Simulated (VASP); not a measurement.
Set up this calculation in VASP 6.6.1, as the native input.

```yaml
Task: single point
Functional: r2SCAN
Potentials_or_basis: VASP PAW PBE potentials, release 64 (Ga_d, N)
Cutoff: 520 eV
k_mesh: 12 × 12 × 6
Occupations: gaussian, width 0.05 eV
Spin: no spin polarisation
Dipole_correction: no
Further_INCAR_settings: ALGO = Normal; EDIFF = 1e-06; NBANDS = 26
```

Crystal: GaN.

```
Ga N
1.0
     3.18310    0.00000    0.00000
    -1.59155    2.75664    0.00000
     0.00000    0.00000    5.18360
Ga N
2 2
Cartesian
  0.0364 1.8378 5.1790
  1.5551 0.9189 2.5872
  0.2250 1.8378 1.9485
  1.3665 0.9189 4.5403
```

This cell differs from its parent crystal: mode 10 (563.9 1/cm) frozen in, largest displacement +0.225 Å.

These files were run (other wordings do the same):

POSCAR

```
GaN
1.0
    3.1830984305      0.0000000000      0.0000000000
   -1.5915492153      2.7566441036      0.0000000000
    0.0000000000      0.0000000000      5.1835962350
Ga N
2 2
Direct
    0.3447815904      0.6666666667      0.9991101043
    0.6552184096      0.3333333333      0.4991101043
    0.4040191776      0.6666666667      0.3758898957
    0.5959808224      0.3333333333      0.8758898957
```

INCAR.step1

```
  PREC = Accurate
  ENCUT = 520
  ISMEAR = 0
  SIGMA = 0.05
  LREAL = F
  LASPH = T
  NELM = 100
  NBANDS = 26
  GGA = PE
  ALGO = Normal
  EDIFF = 1E-4
  LWAVE = T
  LCHARG = F
```

INCAR.step2

```
  PREC = Accurate
  ENCUT = 520
  EDIFF = 1E-6
  ISMEAR = 0
  SIGMA = 0.05
  LREAL = F
  LASPH = T
  NELM = 100
  ALGO = Normal
  ISIF = 2
  LWAVE = F
  LCHARG = F
  METAGGA = R2SCAN
  LMIXTAU = T
  NBANDS = 26
  ISTART = 1
```

KPOINTS

```
Automatic mesh
0
Gamma
  12 12 6
```

Potentials or basis: VASP PAW PBE potentials, release 64 (Ga_d, N).

The run is started by

```sh
$ cat potpaw_PBE.64/Ga_d/POTCAR potpaw_PBE.64/N/POTCAR > POTCAR
$ cp INCAR.step1 INCAR
$ mpirun -np 1 vasp_std > vasp.out
$ cp INCAR.step2 INCAR
$ mpirun -np 1 vasp_std > vasp.out
```

It gave:

```json
{"Pressure": "9.6 GPa", "Largest force": "4.677 eV/Å", "Band gap on the k mesh": "2.18 eV, indirect (least direct gap 2.20 eV)"}
```

Caveat: the cell differs from its parent crystal (mode 10 (563.9 1/cm) frozen in, largest displacement +0.225 Å); the PAW data sets were made with another functional, which shifts forces and pressure a little.

It took 20 min on 1 thread of Intel(R) Xeon(R) Platinum 8259CL CPU @ 2.50GHz (Skylake/Cascade Lake), with other jobs on the host, peak memory 0.38 GiB.
